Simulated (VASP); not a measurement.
# TiO2 (Pbca) in VASP: electric field gradients with PBEsol

Aim: the electric field gradients of TiO2 with PBEsol.

Program: VASP 6.6.1. These are calculated values, not measurements. Logs are shortened: lines on timing, memory, paths and dates and some standing lists are left out, and cuts for length are marked.

## Step 1: The cell of the first run

It takes space group Pbca (No. 61, orthorhombic). The conventional cell has a = 5.145 Å, b = 9.185 Å, c = 5.447 Å, α = 90.00°, β = 90.00°, γ = 90.00°. Within 2.5 Å of Ti (site symmetry 1) lie 6 O at 1.86 to 2.07 Å. Within 2.6 Å of O (site symmetry 1) lie 3 Ti at 1.92 to 2.07 Å and 1 O at 2.53 Å. Within 2.6 Å of O (site symmetry 1) lie 3 Ti at 1.86 to 2.01 Å and 2 O at 2.50 to 2.53 Å.

## Step 2: Electric field gradients, PBEsol

Input file INCAR:

```
SYSTEM = TiO2
ALGO = Normal
EDIFF = 1E-8
ENCUT = 520
GGA = PS
ISIF = 2
ISMEAR = -1
LASPH = .TRUE.
LCHARG = .FALSE.
LEFG = .TRUE.
LREAL = Auto
LWAVE = .FALSE.
NBANDS = 114
NELM = 100
PREC = Accurate
SIGMA = 0.02
```

Input file KPOINTS:

```
k-points
0
G
  5 3 5
  0 0 0
```

Input file POSCAR:

```
TiO2
1.0
    5.1450000000      0.0000000000      0.0000000000
    0.0000000000      9.1850000000      0.0000000000
    0.0000000000      0.0000000000      5.4470000000
Ti O
8 16
Direct
    0.1386123597      0.1289852453      0.9055668835
    0.6386123597      0.3710147547      0.0944331165
    0.8613876403      0.6289852453      0.5944331165
    0.3613876403      0.8710147547      0.4055668835
    0.8613876403      0.8710147547      0.0944331165
    0.3613876403      0.6289852453      0.9055668835
    0.1386123597      0.3710147547      0.4055668835
    0.6386123597      0.1289852453      0.5944331165
    0.4646036592      0.2298972109      0.8912419732
    0.9646036592      0.2701027891      0.1087580268
    0.5353963408      0.7298972109      0.6087580268
    0.0353963408      0.7701027891      0.3912419732
    0.5353963408      0.7701027891      0.1087580268
    0.0353963408      0.7298972109      0.8912419732
    0.4646036592      0.2701027891      0.3912419732
    0.9646036592      0.2298972109      0.6087580268
    0.8160441053      0.0097724521      0.8506384302
    0.3160441053      0.4902275479      0.1493615698
    0.1839558947      0.5097724521      0.6493615698
    0.6839558947      0.9902275479      0.3506384302
    0.1839558947      0.9902275479      0.1493615698
    0.6839558947      0.5097724521      0.8506384302
    0.8160441053      0.4902275479      0.3506384302
    0.3160441053      0.0097724521      0.6493615698
```

Potentials or basis: VASP PAW PBE potentials, release 64 (Ti_sv, O).

Run with:

```console
cat potpaw_PBE.64/Ti_sv/POTCAR potpaw_PBE.64/O/POTCAR > POTCAR
mpirun -np 1 vasp_std > vasp.out
```

OUTCAR:

```text
SYSTEM = TiO2
   EDIFF = 1E-8
   ENCUT = 520
   GGA = PS
   ISIF = 2
   ISMEAR = -1
   LASPH = .TRUE.
   LREAL = Auto
   NELM = 100
   PREC = Accurate

 ion  position               nearest neighbor table
   1  0.139  0.129  0.906-  21 1.86   9 1.92  10 1.93  24 1.99  17 2.01  16 2.07
   2  0.639  0.371  0.094-  22 1.86  10 1.92   9 1.93  23 1.99  18 2.01  15 2.07
   3  0.861  0.629  0.594-  23 1.86  11 1.92  12 1.93  22 1.99  19 2.01  14 2.07
   4  0.361  0.871  0.406-  24 1.86  12 1.92  11 1.93  21 1.99  20 2.01  13 2.07
   5  0.861  0.871  0.094-  17 1.86  13 1.92  14 1.93  20 1.99  21 2.01  12 2.07
   6  0.361  0.629  0.906-  18 1.86  14 1.92  13 1.93  19 1.99  22 2.01  11 2.07
   7  0.139  0.371  0.406-  19 1.86  15 1.92  16 1.93  18 1.99  23 2.01  10 2.07
   8  0.639  0.129  0.594-  20 1.86  16 1.92  15 1.93  17 1.99  24 2.01   9 2.07
   9  0.465  0.230  0.891-   1 1.92   2 1.93   8 2.07
  10  0.965  0.270  0.109-   2 1.92   1 1.93   7 2.07
  11  0.535  0.730  0.609-   3 1.92   4 1.93   6 2.07
  12  0.035  0.770  0.391-   4 1.92   3 1.93   5 2.07
  13  0.535  0.770  0.109-   5 1.92   6 1.93   4 2.07
  14  0.035  0.730  0.891-   6 1.92   5 1.93   3 2.07
[... 8 lines left out ...]
  23  0.816  0.490  0.351-   3 1.86   2 1.99   7 2.01
  24  0.316  0.010  0.649-   4 1.86   1 1.99   8 2.01

  LATTYP: Found a simple orthorhombic cell.
 ALAT       =     5.1450000000
 B/A-ratio  =     1.0586977648
 C/A-ratio  =     1.7852283771

  Lattice vectors:

 A1 = (  -5.1450000000,   0.0000000000,   0.0000000000)
 A2 = (   0.0000000000,   0.0000000000,   5.4470000000)
 A3 = (   0.0000000000,   9.1850000000,   0.0000000000)

Analysis of symmetry for initial positions (statically):
=====================================================================
 Subroutine PRICEL returns:
 Original cell was already a primitive cell.

 Routine SETGRP: Setting up the symmetry group for a
 simple orthorhombic supercell.

 Subroutine GETGRP returns: Found  8 space group operations
 (whereof  2 operations were pure point group operations)
 out of a pool of  8 trial point group operations.

The static configuration has the point symmetry S_2 .
 The point group associated with its full space group is D_2h.

Analysis of symmetry for dynamics (positions and initial velocities):
=====================================================================
 Subroutine PRICEL returns:
 Original cell was already a primitive cell.

 Routine SETGRP: Setting up the symmetry group for a
 simple orthorhombic supercell.

 Subroutine GETGRP returns: Found  8 space group operations
 (whereof  2 operations were pure point group operations)
 out of a pool of  8 trial point group operations.

The dynamic configuration has the point symmetry S_2 .
 The point group associated with its full space group is D_2h.

 Subroutine INISYM returns: Found  8 space group operations
 (whereof  2 operations are pure point group operations),
 and found     1 'primitive' translations

----------------------------------------------------------------------------------------

                                     Primitive cell

  volume of cell :     257.4079

  direct lattice vectors                    reciprocal lattice vectors
     5.145000000  0.000000000  0.000000000     0.194363460  0.000000000  0.000000000
     0.000000000  9.185000000  0.000000000     0.000000000  0.108873163  0.000000000
     0.000000000  0.000000000  5.447000000     0.000000000  0.000000000  0.183587296

  length of vectors
     5.145000000  9.185000000  5.447000000     0.194363460  0.108873163  0.183587296

  position of ions in fractional coordinates (direct lattice)
     0.138612360  0.128985245  0.905566884
     0.638612360  0.371014755  0.094433116
     0.861387640  0.628985245  0.594433116
     0.361387640  0.871014755  0.405566884
     0.861387640  0.871014755  0.094433116
     0.361387640  0.628985245  0.905566884
[... 16 lines left out ...]
     0.816044105  0.490227548  0.350638430
     0.316044105  0.009772452  0.649361570

  ion indices of the primitive-cell ions
   primitive index   ion index
                 1           1
                 2           2
                 3           3
                 4           4
                 5           5
                 6           6
[... 16 lines left out ...]
                23          23
                24          24

----------------------------------------------------------------------------------------

[... 51 lines left out ...]
   NGXF,Y,Z  is equivalent  to a cutoff of  25.85, 25.34, 25.64 a.u.
 SYSTEM =  TiO2
   PREC   = accura    normal or accurate (medium, high low for compatibility)
   ISTART =      0    job   : 0-new  1-cont  2-samecut
   ICHARG =      2    charge: 1-file 2-atom 10-const
   ISPIN  =      1    spin polarized calculation?
   LNONCOLLINEAR =      F non collinear calculations
   LSORBIT =      F    spin-orbit coupling
   LASPH  =      T    aspherical Exc in radial PAW
   ENCUT  =  520.0 eV  38.22 Ry    6.18 a.u.   9.57 17.08 10.13*2*pi/ulx,y,z
   NELM   =    100;   NELMIN=  2; NELMDL= -5     # of ELM steps
   EDIFF  = 0.1E-07   stopping-criterion for ELM
   LREAL  =      T    real-space projection
   EDIFFG = 0.1E-06   stopping-criterion for IOM
   NSW    =      0    number of steps for IOM
   IBRION =     -1    ionic relax: 0-MD 1-quasi-New 2-CG
   NFREE  =      0    steps in history (QN), initial steepest desc. (CG)
   ISIF   =      2    stress and relaxation
   ISYM   =      2    0-nonsym 1-usesym 2-fastsym
   POTIM  = 0.5000    time-step for ionic-motion
   TEBEG  =    0.0;   TEEND  =   0.0 temperature during run
   PSTRESS=    0.0 pullay stress
   NELECT =     192.0000    total number of electrons
   NUPDOWN=      -1.0000    fix difference up-down
   EMIN   =  10.00;   EMAX   =-10.00  energy-range for DOS
   EFERMI =   0.00;   METHOD = LEGACY
   ISMEAR =    -1;   SIGMA  =   0.02  broadening in eV -4-tet -1-fermi 0-gaus
   EFERMI_NEDOS =   21; number of points for ismear=-14 and -15
   IALGO  =     38    algorithm
   IMIX   =      4    mixing-type and parameters
     AMIX     =   0.40;   BMIX     =  1.00
     AMIX_MAG =   1.60;   BMIX_MAG =  1.00
  volume/ion in A,a.u.               =      10.73        72.38
  Fermi-wavevector in a.u.,A,eV,Ry     =   1.484686  2.805650 29.991219  2.204292
  Thomas-Fermi vector in A             =   2.598192
   LORBIT       =      0    0 simple, 1 ext, 2 COOP (PROOUT), +10 PAW based schemes
   GGA     = PS    functional components
   LHFCALC =     F    Hartree Fock is set to
   AEXX    =    0.0000 exact exchange contribution
   IVDW    =     0    specifies the selected vdW correction
   LEPSILON=     F    determine dielectric tensor
   LRPA    =     F    only Hartree local field effects (RPA)
 non-spin polarized calculation
  energy-cutoff  :      520.00
  volume of cell :      257.41
 maximum number of plane-waves:      6958
 NGX is ok and might be reduce to    40

 number of electron     191.9999979 magnetization

 Free energy of the ion-electron system (eV)
  ---------------------------------------------------
  ext. energy  EPLUGINS =         0.00000000
  ---------------------------------------------------
  free energy    TOTEN  =      -224.70937692 eV

  energy without entropy =     -224.70937692  energy(sigma->0) =     -224.70937692

 E-fermi :   4.4818     XC(G=0): -11.4691

 val. band max:        4.0043690571   @ k =   0.0000   0.0000   0.0000
 cond. band min:       6.3207266497   @ k =   0.0000   0.0000   0.0000
 fundamental gap:      2.3163575926
 Fermi energy:         4.4818188336

 k-point     1 :       0.0000    0.0000    0.0000
  band No.  band energies     occupation
      1     -52.2008      2.00000
      2     -52.1907      2.00000
      3     -52.1765      2.00000
      4     -52.1679      2.00000
      5     -52.1677      2.00000
      6     -52.1664      2.00000
[... 1987 lines left out ...]
    107       7.3845      0.00000
    108       7.3975      0.00000
 [bands above 108 left out]

------------------------ aborting loop because EDIFF is reached ----------------------------------------

  FORCE on cell =-STRESS in cart. coord.  units (eV):
  Direction    XX          YY          ZZ          XY          YZ          ZX
  --------------------------------------------------------------------------------------
  -------------------------------------------------------------------------------------
  Total       -3.1134725     -1.8101075     -1.5321156      0.0000000      0.0000000     -0.0000000
  in kB      -19.3791041    -11.2666044     -9.5363067      0.0000000      0.0000000     -0.0000000
  external PRESSURE =     -13.3940051 kB  Pullay stress =       0.0000000 kB

 VOLUME and BASIS-vectors are now :
 -----------------------------------------------------------------------------
  energy-cutoff  :      520.00
  volume of cell :      257.41
      direct lattice vectors                 reciprocal lattice vectors
     5.145000000  0.000000000  0.000000000     0.194363460  0.000000000  0.000000000
     0.000000000  9.185000000  0.000000000     0.000000000  0.108873163  0.000000000
     0.000000000  0.000000000  5.447000000     0.000000000  0.000000000  0.183587296

 POSITION                                       TOTAL-FORCE (eV/Angst)
 -----------------------------------------------------------------------------------
      0.71316      1.18473      4.93262         0.001013     -0.007177     -0.047100
      3.28566      3.40777      0.51438         0.001013      0.007177      0.047100
      4.43184      5.77723      3.23788        -0.001013     -0.007177      0.047100
      1.85934      8.00027      2.20912        -0.001013      0.007177     -0.047100
      4.43184      8.00027      0.51438        -0.001013      0.007177      0.047100
      1.85934      5.77723      4.93262        -0.001013     -0.007177     -0.047100
[... 16 lines left out ...]
      4.19855      4.50274      1.90993         0.048747     -0.059214      0.018652
      1.62605      0.08976      3.53707         0.048747      0.059214     -0.018652
 -----------------------------------------------------------------------------------
    total drift:                               -0.000000      0.000000      0.000000

  FREE ENERGIE OF THE ION-ELECTRON SYSTEM (eV)
  ---------------------------------------------------
  free  energy   TOTEN  =      -224.7093769206 eV

  energy  without entropy=     -224.7093769206  energy(sigma->0) =     -224.70937692

 Electric field gradients (V/A^2)
---------------------------------------------------------------------
 ion       V_xx      V_yy      V_zz      V_xy      V_xz      V_yz
---------------------------------------------------------------------
   1       1.186    -9.050     7.864    -3.402    12.581     9.102
   2       1.186    -9.050     7.864     3.402   -12.581     9.102
   3       1.186    -9.050     7.864     3.402    12.581    -9.102
   4       1.186    -9.050     7.864    -3.402   -12.581    -9.102
   5       1.186    -9.050     7.864    -3.402    12.581     9.102
   6       1.186    -9.050     7.864     3.402   -12.581     9.102
[... 16 lines left out ...]
  23       3.980    -2.759    -1.221     2.882    10.478    11.522
  24       3.980    -2.759    -1.221    -2.882   -10.478    11.522
---------------------------------------------------------------------

 Electric field gradients after diagonalization (V/A^2)
 (convention: |V_zz| > |V_xx| > |V_yy|)
----------------------------------------------------------------------
 ion       V_xx      V_yy      V_zz     asymmetry (V_yy - V_xx)/ V_zz
----------------------------------------------------------------------
   1     -17.420    -1.172    18.592       0.874
   2     -17.420    -1.172    18.592       0.874
   3     -17.420    -1.172    18.592       0.874
   4     -17.420    -1.172    18.592       0.874
   5     -17.420    -1.172    18.592       0.874
   6     -17.420    -1.172    18.592       0.874
[... 16 lines left out ...]
  23     -15.193    -1.902    17.094       0.777
  24     -15.193    -1.902    17.094       0.777
----------------------------------------------------------------------

           NMR quadrupolar parameters

 Cq : quadrupolar parameter    Cq=e*Q*V_zz/h
 eta: asymmetry parameters     (V_yy - V_xx)/ V_zz
 Q  : nuclear electric quadrupole moment in mb (millibarn)
----------------------------------------------------------------------
 ion       Cq(MHz)       eta       Q (mb)
----------------------------------------------------------------------
   1       0.045       0.874       1.000
   2       0.045       0.874       1.000
   3       0.045       0.874       1.000
   4       0.045       0.874       1.000
   5       0.045       0.874       1.000
   6       0.045       0.874       1.000
[... 16 lines left out ...]
  23       0.041       0.777       1.000
  24       0.041       0.777       1.000
----------------------------------------------------------------------
```

Wall time 18 min (1 thread of Intel Xeon 8481C, shared host); peak memory 0.53 GiB.

What came out:

```
Free energy                             : -224.7094 eV
Pressure                                : -1.3 GPa
Largest force                           : 0.079 eV/Å
Band gap on the k mesh                  : 2.32 eV
Largest electric field gradient by atom : Ti +18.6; O -21.4, +17.1 (each value once) V/Å²
```

Forces in eV/Å, atoms in the order of the input:
```
Ti   0.001 -0.007 -0.047
Ti   0.001  0.007  0.047
Ti  -0.001 -0.007  0.047
Ti  -0.001  0.007 -0.047
Ti  -0.001  0.007  0.047
Ti  -0.001 -0.007 -0.047
Ti   0.001  0.007 -0.047
Ti   0.001 -0.007  0.047
O   -0.010 -0.026 -0.004
O   -0.010  0.026  0.004
O    0.010 -0.026  0.004
O    0.010  0.026 -0.004
O    0.010  0.026  0.004
O    0.010 -0.026 -0.004
O   -0.010  0.026 -0.004
O   -0.010 -0.026  0.004
O    0.049  0.059  0.019
O    0.049 -0.059 -0.019
O   -0.049  0.059 -0.019
O   -0.049 -0.059  0.019
O   -0.049 -0.059 -0.019
O   -0.049  0.059  0.019
O    0.049 -0.059  0.019
O    0.049  0.059 -0.019
```

Levels at points of the mesh, in eV from the valence-band top:
```tsv
k point	band 93	band 94	band 95	band 96	band 97	band 98	band 99	band 100
(0.00, 0.00, 0.00)	-0.48	-0.24	-0.18	0.00	2.32	2.69	2.85	2.86
```

Electric field gradients, principal values (V/Å²):
| atom | least | middle | greatest (by size) |
| --- | --- | --- | --- |
| 1 Ti | -1.172 | -17.420 | 18.592 |
| 2 Ti | -1.172 | -17.420 | 18.592 |
| 3 Ti | -1.172 | -17.420 | 18.592 |
| 4 Ti | -1.172 | -17.420 | 18.592 |
| 5 Ti | -1.172 | -17.420 | 18.592 |
| 6 Ti | -1.172 | -17.420 | 18.592 |
| 7 Ti | -1.172 | -17.420 | 18.592 |
| 8 Ti | -1.172 | -17.420 | 18.592 |
| 9 O | 1.411 | 19.982 | -21.392 |
| 10 O | 1.411 | 19.982 | -21.392 |
| 11 O | 1.411 | 19.982 | -21.392 |
| 12 O | 1.411 | 19.982 | -21.392 |
| 13 O | 1.411 | 19.982 | -21.392 |
| 14 O | 1.411 | 19.982 | -21.392 |
| 15 O | 1.411 | 19.982 | -21.392 |
| 16 O | 1.411 | 19.982 | -21.392 |
| 17 O | -1.902 | -15.193 | 17.094 |
| 18 O | -1.902 | -15.193 | 17.094 |
| 19 O | -1.902 | -15.193 | 17.094 |
| 20 O | -1.902 | -15.193 | 17.094 |
| 21 O | -1.902 | -15.193 | 17.094 |
| 22 O | -1.902 | -15.193 | 17.094 |
| 23 O | -1.902 | -15.193 | 17.094 |
| 24 O | -1.902 | -15.193 | 17.094 |

Caveat: without QUAD_EFG the Cq values of the log hold for a quadrupole moment of 1 mb, not for the nuclei; the PAW data sets were made with another functional, which shifts forces and pressure a little.
